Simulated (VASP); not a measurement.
# CsCl (Fm-3m) in VASP: further runs

The runs below take CsCl through single point, with PBE.

Program: VASP 6.6.1. These are calculated values, not measurements. Logs are shortened: lines on timing, memory, paths and dates and some standing lists are left out, and cuts for length are marked.

## 1. The cell of the first run

Symmetry: Fm-3m, No. 225, cubic system. Conventional cell: a = 7.013 Å, b = 7.013 Å, c = 7.013 Å, α = 90.00°, β = 90.00°, γ = 90.00°. Within 4.6 Å of Cs (site symmetry m-3m) lie 6 Cl at 3.51 Å. Cl (site symmetry m-3m) has 6 Cs at 3.51 Å within 4.6 Å.

## 2. Single point, PBE, collinear spin, ferromagnetic start

Contents of INCAR:

```
SYSTEM = CsCl
PREC = Accurate
ENCUT = 500
EDIFF = 1E-6
ISMEAR = 0
SIGMA = 0.1
LREAL = .False.
LASPH = .True.
NELM = 200
ALGO = Normal
ISIF = 2
LWAVE = .False.
LCHARG = .False.
ISPIN = 2
MAGMOM = 0.58 2.2
LORBIT = 11
NUPDOWN = 4.0
GGA = PE
NBANDS = 19
GGA_COMPAT = .False.
```

Contents of KPOINTS:

```
regular mesh
0
Gamma
  1 1 1
  0 0 0
```

Contents of POSCAR:

```
CsCl
1.0
    0.0000000000      3.5065508129      3.5065508129
    3.5065508129      0.0000000000      3.5065508129
    3.5065508129      3.5065508129      0.0000000000
Cs Cl
1 1
Direct
    0.0000000000      0.0000000000      0.0000000000
    0.5000000000      0.5000000000      0.5000000000
```

Potentials or basis: VASP PAW PBE potentials, release 64 (Cs_sv, Cl).

Command:

```console
$ cat potpaw_PBE.64/Cs_sv/POTCAR potpaw_PBE.64/Cl/POTCAR > POTCAR
$ mpirun -np 1 vasp_gam > vasp.out
```

OUTCAR:

```text
SYSTEM = CsCl
   PREC = Accurate
   ENCUT = 500
   EDIFF = 1E-6
   ISMEAR = 0
   LREAL = .False.
   LASPH = .True.
   NELM = 200
   ISIF = 2
   ISPIN = 2
   LORBIT = 11
   NUPDOWN = 4.0
   GGA = PE

 ion  position               nearest neighbor table
   1  0.000  0.000  0.000-
   2  0.500  0.500  0.500-

  LATTYP: Found a face centered cubic cell.
 ALAT       =     7.0131016258

  Lattice vectors:

 A1 = (   0.0000000000,   3.5065508129,   3.5065508129)
 A2 = (   3.5065508129,   0.0000000000,   3.5065508129)
 A3 = (   3.5065508129,   3.5065508129,   0.0000000000)

Analysis of symmetry for initial positions (statically):
=====================================================================
 Subroutine PRICEL returns:
 Original cell was already a primitive cell.

 Routine SETGRP: Setting up the symmetry group for a
 face centered cubic supercell.

 Subroutine GETGRP returns: Found 48 space group operations
 (whereof 48 operations were pure point group operations)
 out of a pool of 48 trial point group operations.

The static configuration has the point symmetry O_h .

Analysis of symmetry for dynamics (positions and initial velocities):
=====================================================================
 Subroutine PRICEL returns:
 Original cell was already a primitive cell.

 Routine SETGRP: Setting up the symmetry group for a
 face centered cubic supercell.

 Subroutine GETGRP returns: Found 48 space group operations
 (whereof 48 operations were pure point group operations)
 out of a pool of 48 trial point group operations.

The dynamic configuration has the point symmetry O_h .

Analysis of structural, dynamic, and magnetic symmetry:
=====================================================================
 Subroutine PRICEL returns:
 Original cell was already a primitive cell.

 Routine SETGRP: Setting up the symmetry group for a
 face centered cubic supercell.

 Subroutine GETGRP returns: Found 48 space group operations
 (whereof 48 operations were pure point group operations)
 out of a pool of 48 trial point group operations.

The overall configuration has the point symmetry O_h .

 Subroutine INISYM returns: Found 48 space group operations
 (whereof 48 operations are pure point group operations),
 and found     1 'primitive' translations

----------------------------------------------------------------------------------------

                                     Primitive cell

  volume of cell :      86.2324
[... 86 lines left out ...]
  volume/ion in A,a.u.               =      43.12       290.96
  Fermi-wavevector in a.u.,A,eV,Ry     =   0.933737  1.764508 11.862447  0.871865
  Thomas-Fermi vector in A             =   2.060470
   LORBIT       =     11    0 simple, 1 ext, 2 COOP (PROOUT), +10 PAW based schemes
   GGA     = PE    functional components
   LHFCALC =     F    Hartree Fock is set to
   AEXX    =    0.0000 exact exchange contribution
   IVDW    =     0    specifies the selected vdW correction
   LEPSILON=     F    determine dielectric tensor
   LRPA    =     F    only Hartree local field effects (RPA)
 spin polarized calculation
 Gauss-broadening in eV      SIGMA  =   0.10
  energy-cutoff  :      500.00
  volume of cell :       86.23
 maximum number of plane-waves:      1067
   NGX = 19   NGY = 19   NGZ = 19

 number of electron      15.9999999 magnetization       3.9998061

 Free energy of the ion-electron system (eV)
  ---------------------------------------------------
  ext. energy  EPLUGINS =         0.00000000
  ---------------------------------------------------
  free energy    TOTEN  =         8.25293894 eV

  energy without entropy =        8.40720126  energy(sigma->0) =        8.33007010

 E-fermi :  -4.3987     XC(G=0):  -8.0455

 val. band max:        1.7944760560   @ k =   0.0000   0.0000   0.0000
 cond. band min:      -4.3682448255   @ k =   0.0000   0.0000   0.0000
 fundamental gap:     -6.1627208815
 Fermi energy:         4.4201280583

 spin component 1

 k-point     1 :       0.0000    0.0000    0.0000
  band No.  band energies     occupation
      1     -20.0209      1.00000
      2     -18.9380      1.00000
      3      -7.2033      1.00000
      4      -7.2033      1.00000
      5      -7.2033      1.00000
      6      -5.9883      1.00000
[... 11 lines left out ...]
     18      12.4212      0.00000
     19      13.1831      0.00000
 Fermi energy:        -4.3987016869

 spin component 2

 k-point     1 :       0.0000    0.0000    0.0000
  band No.  band energies     occupation
      1     -19.5911      1.00000
      2     -16.9473      1.00000
      3      -6.4321      1.00000
      4      -6.4321      1.00000
      5      -6.4321      1.00000
      6      -4.3682      0.33333
[... 11 lines left out ...]
     18      13.7550      0.00000
     19      14.2060      0.00000

------------------------ aborting loop because EDIFF is reached ----------------------------------------

  FORCE on cell =-STRESS in cart. coord.  units (eV):
  Direction    XX          YY          ZZ          XY          YZ          ZX
  --------------------------------------------------------------------------------------
  -------------------------------------------------------------------------------------
  Total        4.2558744      4.2558744      4.2558744      0.0000000      0.0000000     -0.0000000
  in kB       79.0731397     79.0731397     79.0731397      0.0000000      0.0000000     -0.0000000
  external PRESSURE =      79.0731397 kB  Pullay stress =       0.0000000 kB

 VOLUME and BASIS-vectors are now :
 -----------------------------------------------------------------------------
  energy-cutoff  :      500.00
  volume of cell :       86.23
      direct lattice vectors                 reciprocal lattice vectors
     0.000000000  3.506550813  3.506550813    -0.142590262  0.142590262  0.142590262
     3.506550813  0.000000000  3.506550813     0.142590262 -0.142590262  0.142590262
     3.506550813  3.506550813  0.000000000     0.142590262  0.142590262 -0.142590262

 POSITION                                       TOTAL-FORCE (eV/Angst)
 -----------------------------------------------------------------------------------
      0.00000      0.00000      0.00000        -0.000000     -0.000000     -0.000000
      3.50655      3.50655      3.50655         0.000000      0.000000      0.000000
 -----------------------------------------------------------------------------------
    total drift:                                0.000000      0.000000      0.000000

  FREE ENERGIE OF THE ION-ELECTRON SYSTEM (eV)
  ---------------------------------------------------
  free  energy   TOTEN  =         8.2529389442 eV

  energy  without entropy=        8.4072012640  energy(sigma->0) =        8.33007010

 total charge

# of ion       s       p       d       tot
------------------------------------------
    1        1.873   4.543   0.140   6.556
    2        1.684   2.925   0.000   4.609
--------------------------------------------------
tot          3.557   7.468   0.140  11.166

 magnetization (x)

# of ion       s       p       d       tot
------------------------------------------
    1        0.068   0.191   0.140   0.399
    2        0.073   1.303   0.000   1.376
--------------------------------------------------
tot          0.141   1.493   0.140   1.775
```

Run time: 8.7 s. Hardware: 1 thread of Intel Xeon 6975P-C (Granite Rapids), shared host; peak memory 0.22 GiB.

What came out:

```yaml
Free_energy: 8.2529 eV
Pressure: 7.9 GPa
Net_moment: 4.00 μB per cell
Site_moments: Cs +0.40; Cl +1.38 μB
Valence_electrons_inside_the_program's_atomic_spheres: Cs 6.56; Cl 4.61
```

Caveat: the k points lie up to 1.55 Å⁻¹ apart; the moment is held away from its start; spin-orbit coupling is left out, which moves the levels of the heavy elements; the total moment is fixed, so each spin has its own Fermi level.

## 3. Single point, PBE, collinear spin, ferromagnetic start

Contents of INCAR:

```
SYSTEM = CsCl
PREC = Accurate ; ENCUT = 500
EDIFF = 1E-6 ; ISMEAR = 1
SIGMA = 0.06802846561497 ; LREAL = .FALSE.
LASPH = .TRUE. ; NELM = 200
ALGO = Normal ; ISIF = 2
LWAVE = .FALSE. ; LCHARG = .TRUE.
ISPIN = 2 ; MAGMOM = -3 0
LORBIT = 11 ; GGA = PE
LELF = .TRUE. ; LVHAR = .TRUE.
NBANDS = 19 ; GGA_COMPAT = .FALSE.
```

Contents of KPOINTS:

```
Automatic mesh
0
G
  1 1 1
  0 0 0
```

POSCAR is that of step 2.

Potentials or basis: VASP PAW PBE potentials, release 64 (Cs_sv, Cl).

Command:

```console
$ cat potpaw_PBE.64/Cs_sv/POTCAR potpaw_PBE.64/Cl/POTCAR > POTCAR
$ mpirun -np 1 vasp_gam > vasp.out
```

It took 16 s on 1 thread of Intel Xeon 6975P-C (Granite Rapids), shared host; peak memory 0.23 GiB.

It converged, with:

```
Free energy                                           : -4.5436 eV
Pressure                                              : 8.0 GPa
Band gap on the k mesh                                : 4.20 eV
Net moment                                            : -0.09 μB per cell
Site moments                                          : Cs -0.00; Cl -0.06 μB
Valence electrons inside the program's atomic spheres : Cs 6.63; Cl 5.25
```

Levels at points of the mesh, in eV from the valence-band top:
Spin up:
```tsv
k point	band 6	band 7	band 8	band 9	band 10	band 11
(0.00, 0.00, 0.00)	0.00	0.00	0.00	4.22	6.33	6.33
```
Spin down:
```csv
k point,band 6,band 7,band 8,band 9,band 10,band 11
"(0.00, 0.00, 0.00)",-0.07,-0.07,-0.07,4.20,6.32,6.32
```

Caveat: the k points lie up to 1.55 Å⁻¹ apart; spin-orbit coupling is left out, which moves the levels of the heavy elements.

## 4. Single point, PBE, collinear spin, ferromagnetic start

Contents of INCAR:

```
PREC = Accurate
ENCUT = 500
EDIFF = 1E-6
ISMEAR = -1
SIGMA = 0.1
LREAL = F
LASPH = T
NELM = 200
ALGO = Normal
ISIF = 2
LWAVE = F
LCHARG = F
ISPIN = 2
MAGMOM = 0 5
LORBIT = 11
GGA = PE
NBANDS = 19
GGA_COMPAT = F
```

Contents of KPOINTS:

```
regular mesh
0
Gamma
  1 1 1
```

POSCAR is that of step 3.

Potentials or basis: VASP PAW PBE potentials, release 64 (Cs_sv, Cl).

Command:

```console
$ cat potpaw_PBE.64/Cs_sv/POTCAR potpaw_PBE.64/Cl/POTCAR > POTCAR
$ mpirun -np 1 vasp_gam > vasp.out
```

OUTCAR:

```text
PREC = Accurate
   ENCUT = 500
   EDIFF = 1E-6
   ISMEAR = -1
   LREAL = F
   LASPH = T
   NELM = 200
   ISIF = 2
   ISPIN = 2
   LORBIT = 11
   GGA = PE

 ion  position               nearest neighbor table
   1  0.000  0.000  0.000-
   2  0.500  0.500  0.500-

  LATTYP: Found a face centered cubic cell.
 ALAT       =     7.0131016258

  Lattice vectors:

 A1 = (   0.0000000000,   3.5065508129,   3.5065508129)
 A2 = (   3.5065508129,   0.0000000000,   3.5065508129)
 A3 = (   3.5065508129,   3.5065508129,   0.0000000000)

Analysis of symmetry for initial positions (statically):
=====================================================================
 Subroutine PRICEL returns:
 Original cell was already a primitive cell.

 Routine SETGRP: Setting up the symmetry group for a
 face centered cubic supercell.

 Subroutine GETGRP returns: Found 48 space group operations
 (whereof 48 operations were pure point group operations)
 out of a pool of 48 trial point group operations.

The static configuration has the point symmetry O_h .

Analysis of symmetry for dynamics (positions and initial velocities):
=====================================================================
 Subroutine PRICEL returns:
 Original cell was already a primitive cell.

 Routine SETGRP: Setting up the symmetry group for a
 face centered cubic supercell.

 Subroutine GETGRP returns: Found 48 space group operations
 (whereof 48 operations were pure point group operations)
 out of a pool of 48 trial point group operations.

The dynamic configuration has the point symmetry O_h .

Analysis of structural, dynamic, and magnetic symmetry:
=====================================================================
 Subroutine PRICEL returns:
 Original cell was already a primitive cell.

 Routine SETGRP: Setting up the symmetry group for a
[... 121 lines left out ...]
 number of electron      15.9999999 magnetization      -0.0000910

 Free energy of the ion-electron system (eV)
  ---------------------------------------------------
  ext. energy  EPLUGINS =         0.00000000
  ---------------------------------------------------
  free energy    TOTEN  =        -4.55192353 eV

  energy without entropy =       -4.55192352  energy(sigma->0) =       -4.55192353

 E-fermi :   1.3246     XC(G=0):  -7.1002

 val. band max:       -0.8518271143   @ k =   0.0000   0.0000   0.0000
 cond. band min:       3.3940146624   @ k =   0.0000   0.0000   0.0000
 fundamental gap:      4.2458417767
 Fermi energy:         1.3245999745

 spin component 1

 k-point     1 :       0.0000    0.0000    0.0000
  band No.  band energies     occupation
      1     -20.4511      1.00000
      2     -12.5634      1.00000
      3      -7.1951      1.00000
      4      -7.1951      1.00000
      5      -7.1951      1.00000
      6      -0.8518      1.00000
[... 11 lines left out ...]
     18      14.5372      0.00000
     19      15.2267      0.00000
 Fermi energy:         1.3245999745

 spin component 2

 k-point     1 :       0.0000    0.0000    0.0000
  band No.  band energies     occupation
      1     -20.4512      1.00000
      2     -12.5634      1.00000
      3      -7.1952      1.00000
      4      -7.1952      1.00000
      5      -7.1952      1.00000
      6      -0.8518      1.00000
[... 11 lines left out ...]
     18      14.5371      0.00000
     19      15.2264      0.00000

------------------------ aborting loop because EDIFF is reached ----------------------------------------

  FORCE on cell =-STRESS in cart. coord.  units (eV):
  Direction    XX          YY          ZZ          XY          YZ          ZX
  --------------------------------------------------------------------------------------
  -------------------------------------------------------------------------------------
  Total        4.3133950      4.3133950      4.3133950     -0.0000000      0.0000000     -0.0000000
  in kB       80.1418582     80.1418582     80.1418582     -0.0000000      0.0000000     -0.0000000
  external PRESSURE =      80.1418582 kB  Pullay stress =       0.0000000 kB

 VOLUME and BASIS-vectors are now :
 -----------------------------------------------------------------------------
  energy-cutoff  :      500.00
  volume of cell :       86.23
      direct lattice vectors                 reciprocal lattice vectors
     0.000000000  3.506550813  3.506550813    -0.142590262  0.142590262  0.142590262
     3.506550813  0.000000000  3.506550813     0.142590262 -0.142590262  0.142590262
     3.506550813  3.506550813  0.000000000     0.142590262  0.142590262 -0.142590262

 POSITION                                       TOTAL-FORCE (eV/Angst)
 -----------------------------------------------------------------------------------
      0.00000      0.00000      0.00000        -0.000000     -0.000000      0.000000
      3.50655      3.50655      3.50655         0.000000      0.000000     -0.000000
 -----------------------------------------------------------------------------------
    total drift:                                0.000000      0.000000      0.000000

  FREE ENERGIE OF THE ION-ELECTRON SYSTEM (eV)
  ---------------------------------------------------
  free  energy   TOTEN  =        -4.5519235318 eV

  energy  without entropy=       -4.5519235225  energy(sigma->0) =       -4.55192353

 total charge

# of ion       s       p       d       tot
------------------------------------------
    1        1.827   4.801   0.000   6.627
    2        1.561   3.692   0.000   5.253
--------------------------------------------------
tot          3.388   8.493   0.000  11.881

 magnetization (x)

# of ion       s       p       d       tot
------------------------------------------
    1       -0.000   0.000   0.000  -0.000
    2       -0.000  -0.000   0.000  -0.000
--------------------------------------------------
tot         -0.000   0.000   0.000  -0.000
```

OSZICAR:

```text
N       E                     dE             d eps       ncg     rms          rms(c)
DAV:   1     0.160021614771E+03    0.16002E+03   -0.67217E+03    76   0.660E+02
DAV:   2     0.249680522212E+02   -0.13505E+03   -0.10323E+03   133   0.135E+02
DAV:   3     0.137700252555E+01   -0.23591E+02   -0.23143E+02   104   0.649E+01
DAV:   4     0.875322291881E+00   -0.50168E+00   -0.50113E+00    88   0.104E+01
DAV:   5     0.872211794772E+00   -0.31105E-02   -0.31100E-02   120   0.945E-01    0.168E+01
DAV:   6    -0.431865817922E+01   -0.51909E+01   -0.41396E+00   101   0.924E+00    0.445E+00
DAV:   7    -0.453161591410E+01   -0.21296E+00   -0.81162E-01    85   0.381E+00    0.248E+00
DAV:   8    -0.454508894243E+01   -0.13473E-01   -0.10682E-01    88   0.127E+00    0.153E+00
DAV:   9    -0.455457506152E+01   -0.94861E-02   -0.23891E-02    85   0.657E-01    0.667E-01
DAV:  10    -0.455351511140E+01    0.10600E-02   -0.41917E-03    76   0.377E-01    0.203E-01
DAV:  11    -0.455249487239E+01    0.10202E-02   -0.10487E-03    76   0.220E-01    0.142E-01
DAV:  12    -0.455194919381E+01    0.54568E-03   -0.18255E-04    82   0.834E-02    0.871E-02
DAV:  13    -0.455193341495E+01    0.15779E-04   -0.31773E-05    85   0.350E-02    0.114E-02
DAV:  14    -0.455192403459E+01    0.93804E-05   -0.41597E-06    88   0.135E-02    0.363E-03
DAV:  15    -0.455192353182E+01    0.50277E-06   -0.36310E-07    69   0.417E-03
   1 F= -.45519235E+01 E0= -.45519235E+01  d E =-.928039E-08  mag=     0.0000
```

stdout:

```text
POSCAR found type information on POSCAR CsCl
 POSCAR found :  2 types and       2 ions
 scaLAPACK will be used
 LDA part: xc-table for (Slater+PW92), standard interpolation
 POSCAR, INCAR and KPOINTS ok, starting setup
 FFT: planning ... GRIDC
 FFT: planning ... GRID_SOFT
 FFT: planning ... GRID
 WAVECAR not read
 entering main loop
```

Wall time 9 s (1 thread of Intel Xeon 6975P-C (Granite Rapids), shared host); peak memory 0.22 GiB.

Results:

* Free energy: -4.5519 eV
* Pressure: 8.0 GPa
* Band gap on the k mesh: 4.25 eV
* Net moment: 0.00 μB per cell
* Valence electrons inside the program's atomic spheres: Cs 6.63; Cl 5.25

Levels at points of the mesh, in eV from the valence-band top:
Spin up:
```
           k point  band 6  band 7  band 8  band 9  band 10  band 11
(0.00, 0.00, 0.00)    0.00    0.00    0.00    4.25     6.36     6.36
```
Spin down:
```tsv
k point	band 5	band 6	band 7	band 8	band 9	band 10	band 11	band 12
(0.00, 0.00, 0.00)	-6.34	0.00	0.00	0.00	4.25	6.36	6.36	6.36
```

Caveat: the k points lie up to 1.55 Å⁻¹ apart; spin-orbit coupling is left out, which moves the levels of the heavy elements. A k mesh can miss the band edges.

## 5. Single point, PBE

Contents of INCAR:

```
SYSTEM = CsCl
PREC = Accurate ; ENCUT = 500
EDIFF = 1E-6 ; ISMEAR = 0
SIGMA = 0.1 ; LREAL = .False.
LASPH = .True. ; NELM = 120
ALGO = Normal ; ISIF = 2
LWAVE = .False. ; LCHARG = .False.
GGA = PE ; NBANDS = 15
GGA_COMPAT = .False.
```

Contents of KPOINTS:

```
regular mesh
0
Gamma
  2 2 2
  0 0 0
```

POSCAR is that of step 4.

Command:

```console
$ cat potpaw_PBE.64/Cs_sv/POTCAR potpaw_PBE.64/Cl/POTCAR > POTCAR
$ mpirun -np 1 vasp_std > vasp.out
```

Wall time 5.7 s (1 thread of Intel Xeon 6975P-C (Granite Rapids), shared host); peak memory 0.19 GiB.

The run converged. Its results:

```
Free energy            : -6.6138 eV
Pressure               : 0.5 GPa
Band gap on the k mesh : 4.89 eV, indirect (least direct gap 4.91 eV)
```

Levels at points of the mesh, in eV from the valence-band top:
```
           k point  band 6  band 7  band 8  band 9  band 10  band 11
(0.00, 0.00, 0.00)   -0.02   -0.02   -0.02    4.89     7.01     7.01
(0.50, 0.00, 0.00)   -0.64   -0.36   -0.36    6.92     7.78     8.68
(0.50, 0.50, 0.00)   -0.02    0.00    0.00    5.49     7.32     8.91
```

Caveat: the k points lie up to 0.78 Å⁻¹ apart; spin-orbit coupling is left out, which moves the levels of the heavy elements.

## 6. The runs side by side

```tsv
spin	fixed moment (μB)	k mesh	smearing	gap on the mesh (eV)	pressure (GPa)	moment (μB)
collinear, ferromagnetic start	4.0	1 × 1 × 1	gaussian 0.1 eV	-	7.9	4.00
collinear, ferromagnetic start	-	1 × 1 × 1	methfessel-paxton 0.0680285 eV	4.20	8.0	0.09
collinear, ferromagnetic start	-	1 × 1 × 1	fermi-dirac 0.1 eV	4.25	8.0	0.00
off	-	2 × 2 × 2	gaussian 0.1 eV	4.89	0.5	-
```

Alike in all rows: task single point; level PBE; potentials or basis VASP PAW PBE potentials, release 64 (Cs_sv, Cl); cell as given; cutoff (eV) 500.

Caveats: all runs use coarse meshes; spin-orbit coupling is left out, which moves the levels of the heavy elements; the moment is held away from its start (some runs); the total moment is fixed, so each spin has its own Fermi level (some runs).

Total energies depend on the potentials used, so only differences within one code and one set of settings carry meaning.
